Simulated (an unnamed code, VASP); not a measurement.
## Two plane-wave programs on Li4SiN

```
Li Si N
1.0
     0.00000    3.93493    3.93493
     3.93493    0.00000    3.93493
     3.93493    3.93493    0.00000
Li Si N
4 1 1
Direct
  0.12814 0.12814 0.12814
  0.12814 0.12814 0.61559
  0.12814 0.61559 0.12814
  0.61559 0.12814 0.12814
  0.75000 0.75000 0.75000
  0.00000 0.00000 0.00000
```

Alike in both runs: functional PBE; k mesh 4 × 4 × 4; occupations gaussian, width 0.1 eV; no spin polarisation.

The unnamed code relaxed the structure, and its values are those at the end. VASP's run is a single point on that final structure, the one shown.

|  | VASP | unnamed code |
| --- | --- | --- |
| version | VASP 6.6.1 | unnamed code |
| potentials or method | VASP PAW PBE potentials, release 64 (Li_sv, Si, N) | scalar-relativistic, plane waves, PAW |
| plane-wave cutoff (eV) | 520 | 420 |
| valence electrons in the cell | 21 | 21 |

VASP gave:

* gap on the k mesh at the Fermi level (eV): none
* rms of the force components (eV/Å): 0.021

Q: Estimate the unnamed code's values.

A: gap on the k mesh at the Fermi level (eV): none; rms of the force components (eV/Å): 0.009.

A gap of «none» marks a metal or a gap that the smearing closes. With one functional, cell and mesh, what is left measures potentials, basis and numerics.

Noted on VASP's run: the cutoff is under 1.25 times that of the potentials, so the pressure is a little rough.

How long it took:

- unnamed code: 6.7 s of wall time on 1 thread of an Intel Xeon 6975P-C (Granite Rapids), started by `dft run input.yaml --threads 1 --pin off --max-ram 2560MiB --backend cpu --events-out ev --progress --plain --runs-dir out`.

Each time is that of a single run on a shared host, so it is rough. The unnamed code's time covers its whole relaxation, of 7 steps. The unnamed code was a development build. These times show the scale of the cost.
